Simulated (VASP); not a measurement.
# SrLi6 (P-3m1) in VASP: relaxation of cell and atoms with PBE

Aim: the relaxation of cell and atoms of SrLi6 with PBE.

Program: VASP 6.6.1. These are calculated values, not measurements. Logs are shortened: lines on timing, memory, paths and dates and some standing lists are left out, and cuts for length are marked.

## 1. The cell of the first run

Symmetry: P-3m1, No. 164, trigonal system. The conventional cell has a = 3.554 Å, b = 3.554 Å, c = 17.282 Å, α = 90.00°, β = 90.00°, γ = 120.00°. Within 4.0 Å of Li (site symmetry 3m) lie 12 Li at 3.05 to 3.55 Å. Within 4.0 Å of Li (site symmetry 3m) lie 12 Li at 3.05 to 3.55 Å. Li (site symmetry 3m) has 9 Li at 3.07 to 3.55 Å and 3 Sr at 3.60 Å within 4.0 Å. Within 4.7 Å of Sr (site symmetry -3m) lie 6 Sr at 3.55 Å and 6 Li at 3.60 Å.

The cell was generated, and may not be a known phase.

## 2. Relaxation of cell and atoms, PBE

INCAR

```
SYSTEM = SrLi6
  ALGO = Fast
  EDIFF = 1E-7
  EDIFFG = -0.01
  ENCUT = 600
  GGA = PE
  IBRION = 2
  ISIF = 3
  ISMEAR = 0
  LASPH = .TRUE.
  LCHARG = .FALSE.
  LREAL = .FALSE.
  LWAVE = .FALSE.
  NELM = 80
  NSW = 100
  PREC = Accurate
  SIGMA = 0.1
```

KPOINTS

```
k-points
0
G
  12 12 4
  0 0 0
```

POSCAR

```
SrLi6
1.0
    3.5543367916      0.0000000000      0.0000000000
   -1.7771683958      3.0781459551      0.0000000000
    0.0000000000      0.0000000000     17.2823846914
Li Sr
6 1
Direct
    0.3333333333      0.6666666667      0.5657217263
    0.6666666667      0.3333333333      0.6966296656
    0.3333333333      0.6666666667      0.8289198841
    0.6666666667      0.3333333333      0.1710801159
    0.3333333333      0.6666666667      0.3033703344
    0.6666666667      0.3333333333      0.4342782737
    0.0000000000      0.0000000000      0.0000000000
```

Potentials or basis: VASP PAW PBE potentials, release 64 (Li_sv, Sr_sv).

The run is started by

```bash
$ cat potpaw_PBE.64/Li_sv/POTCAR potpaw_PBE.64/Sr_sv/POTCAR > POTCAR
$ mpirun -np 1 vasp_std > vasp.out
```

OUTCAR:

```text
SYSTEM = SrLi6
   EDIFF = 1E-7
   EDIFFG = -0.01
   ENCUT = 600
   GGA = PE
   IBRION = 2
   ISIF = 3
   ISMEAR = 0
   LASPH = .TRUE.
   LREAL = .FALSE.
   NELM = 80
   NSW = 100
   PREC = Accurate

 ion  position               nearest neighbor table
   1  0.333  0.667  0.566-
   2  0.667  0.333  0.697-
   3  0.333  0.667  0.829-   7 3.60   7 3.60   7 3.60
   4  0.667  0.333  0.171-   7 3.60   7 3.60   7 3.60
   5  0.333  0.667  0.303-
   6  0.667  0.333  0.434-
   7  0.000  0.000  0.000-   3 3.60   4 3.60   3 3.60   4 3.60   4 3.60   3 3.60

  LATTYP: Found a hexagonal cell.
 ALAT       =     3.5543367916
 C/A-ratio  =     4.8623373936

  Lattice vectors:

 A1 = (   3.5543367916,   0.0000000000,   0.0000000000)
 A2 = (  -1.7771683958,   3.0781459551,   0.0000000000)
 A3 = (   0.0000000000,   0.0000000000,  17.2823846914)

Analysis of symmetry for initial positions (statically):
=====================================================================
 Subroutine PRICEL returns:
 Original cell was already a primitive cell.

 Routine SETGRP: Setting up the symmetry group for a
 hexagonal supercell.

 Subroutine GETGRP returns: Found 12 space group operations
 (whereof 12 operations were pure point group operations)
 out of a pool of 24 trial point group operations.

The static configuration has the point symmetry D_3d.

Analysis of symmetry for dynamics (positions and initial velocities):
=====================================================================
 Subroutine PRICEL returns:
 Original cell was already a primitive cell.

 Routine SETGRP: Setting up the symmetry group for a
 hexagonal supercell.

 Subroutine GETGRP returns: Found 12 space group operations
 (whereof 12 operations were pure point group operations)
 out of a pool of 24 trial point group operations.

The dynamic configuration has the point symmetry D_3d.

 Subroutine INISYM returns: Found 12 space group operations
 (whereof 12 operations are pure point group operations),
 and found     1 'primitive' translations

----------------------------------------------------------------------------------------

                                     Primitive cell

  volume of cell :     189.0826

  direct lattice vectors                    reciprocal lattice vectors
     3.554336792  0.000000000  0.000000000     0.281346439  0.162435442  0.000000000
    -1.777168396  3.078145955  0.000000000     0.000000000  0.324870885  0.000000000
     0.000000000  0.000000000 17.282384691     0.000000000  0.000000000  0.057862385

  length of vectors
     3.554336792  3.554336792 17.282384691     0.324870885  0.324870885  0.057862385

  position of ions in fractional coordinates (direct lattice)
     0.333333333  0.666666667  0.565721726
     0.666666667  0.333333333  0.696629666
     0.333333333  0.666666667  0.828919884
     0.666666667  0.333333333  0.171080116
     0.333333333  0.666666667  0.303370334
     0.666666667  0.333333333  0.434278274
     0.000000000  0.000000000  0.000000000

  ion indices of the primitive-cell ions
   primitive index   ion index
                 1           1
                 2           2
                 3           3
                 4           4
                 5           5
                 6           6
                 7           7

----------------------------------------------------------------------------------------

 KPOINTS: k-points

Automatic generation of k-mesh.
 Grid dimensions read from file:
 generate k-points for:   12   12    4

 Generating k-lattice:

  Cartesian coordinates                     Fractional coordinates (reciprocal lattice)
     0.023445537  0.013536287  0.000000000     0.083333333  0.000000000  0.000000000
     0.000000000  0.027072574  0.000000000     0.000000000  0.083333333  0.000000000
     0.000000000  0.000000000  0.014465596     0.000000000  0.000000000  0.250000000

  Length of vectors
     0.027072574  0.027072574  0.014465596

  Shift w.r.t. Gamma in fractional coordinates (k-lattice)
     0.000000000  0.000000000  0.000000000

 Subroutine IBZKPT returns following result:
 ===========================================

 Found     69 irreducible k-points:

 Following reciprocal coordinates:
            Coordinates               Weight
  0.000000  0.000000  0.000000      1.000000
  0.083333  0.000000  0.000000      6.000000
  0.166667  0.000000  0.000000      6.000000
  0.250000  0.000000  0.000000      6.000000
  0.333333  0.000000  0.000000      6.000000
  0.416667  0.000000  0.000000      6.000000
[... 16 lines left out ...]
  0.166667  0.000000  0.250000      6.000000
  0.000000  0.166667  0.250000      6.000000
 [... further k-points ...]
   k-points           NKPTS =     69   k-points in BZ     NKDIM =     69   number of bands    NBANDS=     18
   number of dos      NEDOS =    301   number of ions     NIONS =      7
   total plane-waves  NPLWV = 109760
   dimension x,y,z NGX =    28 NGY =   28 NGZ =  140
   dimension x,y,z NGXF=    56 NGYF=   56 NGZF=  280
   ions per type =               6   1
   NGX,Y,Z   is equivalent  to a cutoff of  13.10, 13.10, 13.47 a.u.
   NGXF,Y,Z  is equivalent  to a cutoff of  26.19, 26.19, 26.93 a.u.
 SYSTEM =  SrLi6
   PREC   = accura    normal or accurate (medium, high low for compatibility)
   ISTART =      0    job   : 0-new  1-cont  2-samecut
   ICHARG =      2    charge: 1-file 2-atom 10-const
   ISPIN  =      1    spin polarized calculation?
   LNONCOLLINEAR =      F non collinear calculations
   LSORBIT =      F    spin-orbit coupling
   LASPH  =      T    aspherical Exc in radial PAW
   ENCUT  =  600.0 eV  44.10 Ry    6.64 a.u.   7.10  7.10 34.52*2*pi/ulx,y,z
   NELM   =     80;   NELMIN=  2; NELMDL= -5     # of ELM steps
   EDIFF  = 0.1E-06   stopping-criterion for ELM
   LREAL  =      F    real-space projection
   EDIFFG = -.1E-01   stopping-criterion for IOM
   NSW    =    100    number of steps for IOM
   IBRION =      2    ionic relax: 0-MD 1-quasi-New 2-CG
   NFREE  =      1    steps in history (QN), initial steepest desc. (CG)
   ISIF   =      3    stress and relaxation
   ISYM   =      2    0-nonsym 1-usesym 2-fastsym
   POTIM  = 0.5000    time-step for ionic-motion
   TEBEG  =    0.0;   TEEND  =   0.0 temperature during run
   PSTRESS=    0.0 pullay stress
   NELECT =      28.0000    total number of electrons
   NUPDOWN=      -1.0000    fix difference up-down
   EMIN   =  10.00;   EMAX   =-10.00  energy-range for DOS
   EFERMI =   0.00;   METHOD = LEGACY
   ISMEAR =     0;   SIGMA  =   0.10  broadening in eV -4-tet -1-fermi 0-gaus
   EFERMI_NEDOS =   21; number of points for ismear=-14 and -15
   IALGO  =     68    algorithm
   IMIX   =      4    mixing-type and parameters
     AMIX     =   0.40;   BMIX     =  1.00
     AMIX_MAG =   1.60;   BMIX_MAG =  1.00
  volume/ion in A,a.u.               =      27.01       182.28
  Fermi-wavevector in a.u.,A,eV,Ry     =   0.866118  1.636726 10.206550  0.750160
  Thomas-Fermi vector in A             =   1.984460
   LORBIT       =      0    0 simple, 1 ext, 2 COOP (PROOUT), +10 PAW based schemes
   GGA     = PE    functional components
   LHFCALC =     F    Hartree Fock is set to
   AEXX    =    0.0000 exact exchange contribution
   IVDW    =     0    specifies the selected vdW correction
   LEPSILON=     F    determine dielectric tensor
   LRPA    =     F    only Hartree local field effects (RPA)
 conjugate gradient relaxation of ions
 non-spin polarized calculation
 RMM-DIIS sequential band-by-band and
 Gauss-broadening in eV      SIGMA  =   0.10
  energy-cutoff  :      600.00
  volume of cell :      189.08
 maximum number of plane-waves:      6366
   NGX = 15   NGY = 15   NGZ = 69

--------------------------------------- Ionic step        1  -------------------------------------------

 number of electron      28.0000014 magnetization

 Free energy of the ion-electron system (eV)
  ---------------------------------------------------
  ext. energy  EPLUGINS =         0.00000000
  ---------------------------------------------------
  free energy    TOTEN  =       -12.13480671 eV

  energy without entropy =      -12.10793010  energy(sigma->0) =      -12.12136840

------------------------ aborting loop because EDIFF is reached ----------------------------------------

  FORCE on cell =-STRESS in cart. coord.  units (eV):
  Direction    XX          YY          ZZ          XY          YZ          ZX
  --------------------------------------------------------------------------------------
  -------------------------------------------------------------------------------------
  Total       -0.0919028     -0.0919028     -0.0294752      0.0000000      0.0000000      0.0000000
  in kB       -0.7787315     -0.7787315     -0.2497560      0.0000000      0.0000000      0.0000000
  external PRESSURE =      -0.6024064 kB  Pullay stress =       0.0000000 kB
[... 67 lines left out ...]
  energy  without entropy=      -12.1080327365  energy(sigma->0) =      -12.12147775

--------------------------------------- Ionic step        3  -------------------------------------------

 number of electron      28.0000011 magnetization

 Free energy of the ion-electron system (eV)
  ---------------------------------------------------
  ext. energy  EPLUGINS =         0.00000000
  ---------------------------------------------------
  free energy    TOTEN  =       -12.13510176 eV

  energy without entropy =      -12.10817898  energy(sigma->0) =      -12.12164037

 E-fermi :   0.6623     XC(G=0):  -6.9605

 val. band max:        0.6537086454   @ k =   0.0000   0.0000   0.0000
 cond. band min:       0.6624858869   @ k =   0.4167   0.0833   0.0000
 fundamental gap:      0.0087772415
 Fermi energy:         0.6623293599

 k-point     1 :       0.0000    0.0000    0.0000
  band No.  band energies     occupation
      1     -46.3007      2.00000
      2     -46.3003      2.00000
      3     -46.2806      2.00000
      4     -46.2722      2.00000
      5     -46.1869      2.00000
      6     -46.1869      2.00000
[... 10 lines left out ...]
     17       0.9977      0.00000
     18       2.0636      0.00000
[... 466 lines left out ...]
      2     -46.2996      2.00000
      3     -46.2798      2.00000
      4     -46.2724      2.00000
      5     -46.1864      2.00000
      6     -46.1864      2.00000
[... 10 lines left out ...]
     17       1.5922      0.00000
     18       2.3284      0.00000

 [... further k-points ...]

------------------------ aborting loop because EDIFF is reached ----------------------------------------

  FORCE on cell =-STRESS in cart. coord.  units (eV):
  Direction    XX          YY          ZZ          XY          YZ          ZX
  --------------------------------------------------------------------------------------
  -------------------------------------------------------------------------------------
  Total       -0.0155771     -0.0155771      0.0210651      0.0000000     -0.0000000     -0.0000000
  in kB       -0.1327707     -0.1327707      0.1795476      0.0000000     -0.0000000     -0.0000000
  external PRESSURE =      -0.0286646 kB  Pullay stress =       0.0000000 kB
[... 22 lines left out ...]
  FREE ENERGIE OF THE ION-ELECTRON SYSTEM (eV)
  ---------------------------------------------------
  free  energy   TOTEN  =       -12.1351017564 eV

  energy  without entropy=      -12.1081789789  energy(sigma->0) =      -12.12164037

 reached required accuracy - stopping structural energy minimisation
```

Run time: 23 min. Hardware: 1 thread of Intel Xeon 6975P-C (Granite Rapids), shared host; peak memory 0.55 GiB.

What came out:

| Quantity | Value |
| --- | --- |
| Free energy | -12.1351 eV |
| Relaxed volume | 26.85 Å³/atom |
| Relaxed cell | a = 3.545 Å, b = 3.545 Å, c = 17.268 Å, α = 90.00°, β = 90.00°, γ = 120.00° |
| Space group after relaxing (to 0.1 Å) | P-3m1 (No. 164) |
| Energy gained by relaxing | 0.0 meV/atom |
| Ionic steps | 3 |
| Pressure after relaxing | 0.0 GPa |
| Band gap on the k mesh | zero (bands 14 and 15 overlap by 2.45 eV) |

Forces in eV/Å, atoms in the order of the input:
```
Li   0.000  0.000  0.002
Li   0.000  0.000 -0.001
Li   0.000  0.000  0.000
Li   0.000  0.000  0.000
Li   0.000  0.000  0.001
Li   0.000  0.000 -0.002
Sr   0.000  0.000  0.000
```

Step by step:
```csv
step,energy change (eV),largest force (eV/Å),pressure (GPa),volume (Å³)
1,0.0000,0.0042,-0.06,189.08
2,-0.0001,0.0035,-0.05,188.80
3,-0.0003,0.0023,0.00,187.97
```

Final structure:
```
Li Sr
1.0
     3.54533    0.00000    0.00000
    -1.77267    3.07035    0.00000
     0.00000    0.00000   17.26834
Li Sr
6 1
Direct
  0.33333 0.66667 0.56577
  0.66667 0.33333 0.69661
  0.33333 0.66667 0.82891
  0.66667 0.33333 0.17109
  0.33333 0.66667 0.30339
  0.66667 0.33333 0.43423
  0.00000 0.00000 0.00000
```

Levels at points of the mesh, in eV from the Fermi level:
```tsv
k point	band 10	band 11	band 12	band 13	band 14	band 15	band 16	band 17	band 18
(0.00, 0.00, 0.00)	-17.70	-3.51	-3.06	-2.83	-1.84	-1.51	-0.01	0.34	1.40
(0.50, 0.00, 0.00)	-17.90	-0.81	-0.35	-0.23	-0.06	0.32	0.40	0.54	1.00
(0.00, 0.00, 0.50)	-17.70	-3.49	-3.18	-2.55	-2.26	-0.96	-0.62	0.87	1.17
(0.50, 0.00, 0.50)	-17.90	-0.80	-0.36	-0.28	0.06	0.34	0.37	0.45	1.06
```

Caveat: the cutoff is under 1.25 times the usual one of these potentials, so pressure, stress and relaxed cells hold a basis-set (Pulay) error.
